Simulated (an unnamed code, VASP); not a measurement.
## Two plane-wave programs on TePtSe

Contents of POSCAR:

```
TePtSe
1.0
    3.7341163915      0.0000000000      0.0000000000
   -1.8670581958      3.2338396557      0.0000000000
    0.0000000000      0.0000000000     18.7144000000
Pt Se Te
1 1 1
Direct
    0.0000000000      0.0000000000      0.5029339264
    0.3333333333      0.6666666667      0.5725219342
    0.6666666667      0.3333333333      0.4274780658
```

INCAR.step1

```
PREC = Accurate
ENCUT = 440
ISMEAR = -1
SIGMA = 0.02
LREAL = False
LASPH = True
NELM = 120
LDIPOL = True
IDIPOL = 3
DIPOL = 0.5 0.5 0.501
NBANDS = 18
GGA = PE
ALGO = Normal
EDIFF = 1E-5
LWAVE = True
LCHARG = False
GGA_COMPAT = False
NELMDL = -8
```

Contents of INCAR.step2:

```
PREC = Accurate
ENCUT = 440
EDIFF = 1E-6
ISMEAR = -1
SIGMA = 0.02
LREAL = False
LASPH = True
NELM = 120
ALGO = Normal
ISIF = 2
LWAVE = False
LCHARG = False
LDIPOL = True
IDIPOL = 3
DIPOL = 0.5 0.5 0.501
METAGGA = R2SCAN
LMIXTAU = True
NBANDS = 18
ISTART = 1
GGA_COMPAT = False
```

KPOINTS

```
regular mesh
0
Gamma
  9 9 1
```

Input for the unnamed code:

```yaml
crystal:
  lattice:
    - [3.7341163915, 0.0, 0.0]
    - [-1.8670581958, 3.2338396557, 0.0]
    - [0.0, 0.0, 18.7144]
  atoms:
    - { symbol: Pt, position: [0.0, 0.0, 0.5029339264] }
    - { symbol: Se, position: [0.3333333333, 0.6666666667, 0.5725219342] }
    - { symbol: Te, position: [0.6666666667, 0.3333333333, 0.4274780658] }
kpoints:
  mp_grid: { grid: [9, 9, 1] }
  band_path:
    path:
      - [0.0, 0.0, 0.0]
      - [0.5, 0.0, 0.0]
      - [0.3333333333, 0.3333333333, 0.0]
      - [0.0, 0.0, 0.0]
      - [0.0, 0.0, 0.5]
      - [0.5, 0.0, 0.5]
      - [0.3333333333, 0.3333333333, 0.5]
      - [0.0, 0.0, 0.5]
      - [0.5, 0.0, 0.5]
    npoints: 8
scf:
  occupations: { method: fermi_dirac, width: 0.02 }
hamiltonian:
  xc: r2scan
  pseudopotentials: { kind: paw }
output:
  forces: true
  stress: true
  eigenvalues: true
efield:
  axis: 3
  amplitude: 0
  dipole_correction: true
```

Change from the starting cell: plane stretched by 0.97, PAW files.

Alike in both runs: task single point; functional r2SCAN; k mesh 9 × 9 × 1; occupations fermi-dirac, width 0.02 eV; no spin polarisation.

```csv
,VASP,unnamed code
version,VASP 6.6.1,unnamed code
potentials or method,"VASP PAW PBE potentials, release 64 (Pt, Se, Te)","PAW with the unnamed code's default frozen-core files, scalar-relativistic"
plane-wave cutoff (eV),440,500
valence electrons in the cell,22,50
```

The unnamed code gave:

- gap on the k mesh at the Fermi level (eV): 1.05
- rms of the force components (eV/Å): 0.400

Task: What did VASP give for the same quantities?

Result: gap on the k mesh at the Fermi level (eV): 1.05; rms of the force components (eV/Å): 0.397.

VASP's potentials were made for PBE, not for r2SCAN. Atom by atom the forces differ by 0.008 eV/Å (rms over components). With one functional, cell and mesh, what is left measures potentials, basis and numerics. VASP's potentials hold 22 valence electrons a cell and the unnamed code's 50, so a difference there can come from the potentials and not from the codes.

Neither program's run includes spin-orbit coupling.

Run times:

- unnamed code: 51 s of wall time on 1 thread of an Arm Neoverse V1, started by `dft run input.yaml --threads 1 --pin off --max-ram 3584MiB --backend cpu --events-out ev --progress --plain --runs-dir out`.

Each run was timed once on a shared host, so it is rough. A run may also have computed things that aren't shown. The unnamed code was a development build. These times show the scale of the cost.
